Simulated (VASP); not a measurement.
# Si7WO16 (a cell with a defect) in VASP: notebook, part 2 of 2

VASP 6.6.1. Earlier steps stand in the parts before.

### Step 4. Single point, r2SCAN

Input file POSCAR:

```
Si7WO16
1.0
    0.0000000000      5.0813926894      7.0944098913
    5.0813926894      0.0000000000      7.0944098913
    5.0813926894      5.0813926894      0.0000000000
Si W O
7 1 16
Direct
    0.2481805199      0.2516321070      0.4492255066
    0.7529570707      0.7478926277      0.9486053087
    0.0417434887      0.6879847166      0.1531831155
    0.5901757264      0.1518280224      0.6057271065
    0.4107526408      0.8478176774      0.3472404701
    0.9592679876      0.3116199889      0.8825595645
    0.0003919826     -0.0001608958      0.3068918793
    0.5004483784      0.4999283644      0.8002800248
    0.1110391029      0.2162972586      0.6762427532
    0.5812796578      0.7380971264      0.1532875032
    0.4827866287      0.3264004858      0.7550937251
    0.9606000763      0.8565536817      0.2726621207
    0.4202606719      0.2611830339      0.4719363724
    0.8906275508      0.7827828484      1.0028082928
    0.2070866058      0.8546358908      0.4056479341
    0.7285787712      0.3593115390      0.8988371500
    0.0396508293      0.1438047623      0.0900094678
    0.5178266442      0.6737245550      0.5640547367
    0.3691684270      0.0595846241      0.3365237459
    0.9040100703      0.5322170904      0.8645605300
    0.2728074507      0.6399209984      0.9870858725
    0.7942804566      0.1444029842      0.4679774127
    0.0968132099      0.4675994830      0.3010350660
    0.6311916531      0.9403359628      0.7654712272
```

Input file INCAR.step1:

```
SYSTEM = Si7WO16
PREC = Accurate
ENCUT = 580
ISMEAR = -1
SIGMA = 0.01
LREAL = .FALSE.
LASPH = .TRUE.
NELM = 120
NBANDS = 87
NELECT = 136.0
GGA = PE
ALGO = Normal
EDIFF = 1E-5
LWAVE = .TRUE.
LCHARG = .FALSE.
GGA_COMPAT = .FALSE.
```

Input file INCAR.step2:

```
SYSTEM = Si7WO16
PREC = Accurate
ENCUT = 580
EDIFF = 1E-6
ISMEAR = -1
SIGMA = 0.01
LREAL = .FALSE.
LASPH = .TRUE.
NELM = 120
ALGO = Normal
ISIF = 2
LWAVE = .FALSE.
LCHARG = .FALSE.
METAGGA = R2SCAN
LMIXTAU = .TRUE.
NBANDS = 87
NELECT = 136.0
ISTART = 1
GGA_COMPAT = .FALSE.
```

Input file KPOINTS:

```
Automatic mesh
0
Gamma
  1 1 1
  0.25 0.25 0.25
```

Run with:

```console
cat potpaw_PBE.64/Si/POTCAR potpaw_PBE.64/W_sv/POTCAR potpaw_PBE.64/O/POTCAR > POTCAR
cp INCAR.step1 INCAR
mpirun -np 1 vasp_std > vasp.out
cp INCAR.step2 INCAR
mpirun -np 1 vasp_std > vasp.out
```

Run time: 9.8 min. Hardware: 1 thread of Intel Xeon Platinum 8488C (Sapphire Rapids), shared host; peak memory 0.71 GiB.

It converged, with:

- Free energy: -281.1001 eV
- Largest force: 0.371 eV/Å

Forces on the atoms (eV/Å):
```
Si  -0.055 -0.032  0.004
Si  -0.028 -0.054 -0.006
Si   0.036 -0.044  0.016
Si   0.080 -0.042  0.013
Si  -0.045  0.083 -0.016
Si  -0.049  0.035 -0.014
Si   0.033  0.035  0.000
W   -0.022 -0.011 -0.006
O    0.168 -0.049  0.258
O    0.166 -0.009  0.269
O   -0.292 -0.024 -0.019
O   -0.169  0.051  0.214
O   -0.007  0.166 -0.273
O   -0.049  0.167 -0.257
O   -0.024 -0.227  0.289
O   -0.054  0.190  0.290
O    0.043 -0.172 -0.211
O   -0.020 -0.293  0.016
O    0.122  0.076 -0.233
O    0.122  0.005 -0.240
O    0.192 -0.062 -0.288
O   -0.231 -0.031 -0.288
O    0.007  0.117  0.242
O    0.075  0.124  0.242
```

Levels at points of the mesh, in eV from the Fermi level:
```csv
k point,band 66,band 67,band 68,band 69,band 70,band 71
"(0.25, 0.25, 0.25)",-0.68,-0.64,-0.41,3.28,3.45,4.82
```

Caveat: the k points lie up to 0.98 Å⁻¹ apart; the cell carries a net charge on a neutralising background, which shifts energy and pressure; the cell is charged against a uniform background, so pressure and absolute levels hang on convention; the PAW data sets were made with another functional, which shifts forces and pressure a little; spin-orbit coupling is left out, which moves the levels of the heavy elements.

### Step 5. Single point, PBE, collinear spin

Input file INCAR:

```
  PREC = Accurate
  ENCUT = 520
  EDIFF = 1E-6
  ISMEAR = -1
  SIGMA = 0.01
  LREAL = F
  LASPH = T
  NELM = 200
  ALGO = Normal
  ISIF = 2
  LWAVE = F
  LCHARG = F
  ISPIN = 2
  MAGMOM = 0 0 0 0 0 0 0 0.4 0 0 0.04 0 0 0 0 0.03 0 0.04 0 0 0.03 0 0 0
  LORBIT = 11
  NUPDOWN = 1.0
  LMAXMIX = 4
  GGA = PE
  NELECT = 137.0
  NBANDS = 91
  GGA_COMPAT = F
```

Input file KPOINTS:

```
regular mesh
0
Gamma
  1 1 1
```

Input file POSCAR:

```
Si7WO16
1.0
    0.0000000000      5.0813926894      7.0944098913
    5.0813926894      0.0000000000      7.0944098913
    5.0813926894      5.0813926894      0.0000000000
Si W O
7 1 16
Direct
    0.2452528605      0.2535222385      0.4491584466
    0.7532744868      0.7481014144      0.9479381969
    0.0513574598      0.6909799483      0.1437053001
    0.5903416132      0.1570352986      0.6066833620
    0.4089475285      0.8437178548      0.3540623530
    0.9475427804      0.3103524723      0.8865402678
   -0.0003146869      0.0002468912      0.3021420497
    0.4995443037      0.5006483826      0.8065611717
    0.0957978567      0.2300723798      0.6707915773
    0.5739871753      0.7506389396      0.1484402514
    0.4799509701      0.3244309133      0.7555777123
    0.9495384260      0.8624577801      0.2734534205
    0.4218684702      0.2530795390      0.4759461412
    0.8991242445      0.7749734032      0.9986200556
    0.2049174733      0.8511287281      0.4043140754
    0.7274334567      0.3365139276      0.9281850611
    0.0515454960      0.1352386813      0.0837023694
    0.5222232691      0.6732691833      0.5576270431
    0.3568609506      0.0626132993      0.3403452734
    0.8944603124      0.5295906965      0.8730335424
    0.2699084561      0.6672753586      0.9891792895
    0.7928107958      0.1515622359      0.4578247183
    0.1076866010      0.4692620591      0.2920375067
    0.6444504896      0.9363251921      0.7569238329
```

Run with:

```console
cat potpaw_PBE.64/Si/POTCAR potpaw_PBE.64/W_sv/POTCAR potpaw_PBE.64/O/POTCAR > POTCAR
mpirun -np 1 vasp_gam > vasp.out
```

Wall time 1.9 min (1 thread of Intel Xeon Platinum 8488C (Sapphire Rapids), shared host); peak memory 0.76 GiB.

The run converged. Its results:

```
Free energy                                           : -195.1814 eV
Largest force                                         : 0.236 eV/Å
Net moment                                            : 1.00 μB per cell
Site moments                                          : Si +0.00, +0.01 (each value once); W +0.73; O +0.00, +0.03, +0.02, -0.00 (each value once) μB
Valence electrons inside the program's atomic spheres : Si 1.60, 1.61, 1.62 (each value once); W 12.09; O 5.23, 5.13, 5.22, 5.12, 5.24 (each value once)
```

Forces in eV/Å, atoms in the order of the input:
```
Si  -0.027 -0.033  0.006
Si  -0.030 -0.024  0.006
Si   0.021 -0.026  0.000
Si  -0.007 -0.023  0.005
Si  -0.033 -0.011 -0.016
Si  -0.025  0.025  0.000
Si   0.010  0.005 -0.014
W    0.049  0.062 -0.016
O    0.021  0.004  0.003
O    0.022  0.018  0.005
O   -0.178 -0.054 -0.144
O   -0.004 -0.004  0.015
O    0.010  0.012 -0.009
O   -0.003  0.021 -0.001
O   -0.002 -0.001  0.023
O   -0.018  0.222  0.057
O   -0.005 -0.007 -0.007
O   -0.050 -0.181  0.143
O    0.035 -0.005  0.015
O    0.026 -0.020 -0.001
O    0.215 -0.038 -0.058
O   -0.016 -0.001 -0.016
O   -0.003  0.028  0.001
O   -0.009  0.032  0.005
```

Caveat: the k points lie up to 0.98 Å⁻¹ apart; the cell carries a net charge on a neutralising background, which shifts energy and pressure; the cell is charged against a uniform background, so pressure and absolute levels hang on convention; spin-orbit coupling is left out, which moves the levels of the heavy elements; the total moment is fixed, so each spin has its own Fermi level.

### Step 6. Single point, PBE, collinear spin

Input file INCAR:

```
SYSTEM = Si7WO16
PREC = Accurate ; ENCUT = 520
EDIFF = 1E-6 ; ISMEAR = 0
SIGMA = 0.01 ; LREAL = .FALSE.
LASPH = .TRUE. ; NELM = 200
ALGO = Normal ; ISIF = 2
LWAVE = .FALSE. ; LCHARG = .TRUE.
ISPIN = 2 ; MAGMOM = 0 0 0 0 0 0 0 0.4 0 0 0.04 0 0 0 0 0.03 0 0.04 0 0 0.03 0 0 0
LORBIT = 11 ; NUPDOWN = 1.0
LMAXMIX = 4 ; GGA = PE
LELF = .TRUE. ; LVHAR = .TRUE.
NBANDS = 91 ; NELECT = 137.0
GGA_COMPAT = .FALSE.
```

Input file KPOINTS:

```
Automatic mesh
0
Gamma
  1 1 1
  0.25 0.25 0.25
```

Changes to POSCAR since step 5:

```diff
@@ -2,5 +2,5 @@
 1.0
-    0.0000000000      5.0813926894      7.0944098913
-    5.0813926894      0.0000000000      7.0944098913
-    5.0813926894      5.0813926894      0.0000000000
+    0.0000000000      5.0813926900      7.0944098900
+    5.0813926900      0.0000000000      7.0944098900
+    5.0813926900      5.0813926900      0.0000000000
 Si W O
```

Potentials or basis: VASP PAW PBE potentials, release 64 (Si, W_sv, O).

Run with:

```console
cat potpaw_PBE.64/Si/POTCAR potpaw_PBE.64/W_sv/POTCAR potpaw_PBE.64/O/POTCAR > POTCAR
mpirun -np 1 vasp_std > vasp.out
```

Run time: 6.1 min. Hardware: 1 thread of Intel Xeon Platinum 8488C (Sapphire Rapids), shared host; peak memory 0.88 GiB.

The run converged. Its results:

- Free energy: -195.2693 eV
- Largest force: 0.268 eV/Å
- Net moment: 1.00 μB per cell
- Site moments: Si +0.00, +0.01 (each value once); W +0.73; O +0.00, +0.03, -0.00, +0.02 (each value once) μB
- Valence electrons inside the program's atomic spheres: Si 1.60, 1.61, 1.62 (each value once); W 12.09; O 5.23, 5.13, 5.22, 5.12, 5.24 (each value once)

Forces on the atoms (eV/Å):
```
Si  -0.019 -0.027  0.008
Si  -0.024 -0.015  0.005
Si   0.007 -0.014 -0.001
Si   0.025 -0.017 -0.009
Si  -0.028  0.021 -0.002
Si  -0.013  0.012  0.001
Si   0.007  0.001 -0.014
W    0.011  0.023 -0.016
O    0.002  0.002  0.017
O    0.003  0.011  0.016
O   -0.182 -0.055 -0.182
O    0.010  0.007  0.022
O    0.001 -0.007 -0.021
O   -0.006  0.002 -0.016
O    0.003  0.003 -0.008
O   -0.024  0.259  0.066
O    0.006  0.007 -0.016
O   -0.050 -0.184  0.180
O    0.014  0.004  0.007
O    0.008 -0.013 -0.004
O    0.252 -0.043 -0.065
O   -0.012  0.004  0.015
O    0.006  0.008  0.005
O    0.002  0.010  0.012
```

Caveat: the k points lie up to 0.98 Å⁻¹ apart; the cell carries a net charge on a neutralising background, which shifts energy and pressure; the cell is charged against a uniform background, so pressure and absolute levels hang on convention; spin-orbit coupling is left out, which moves the levels of the heavy elements; the total moment is fixed, so each spin has its own Fermi level.
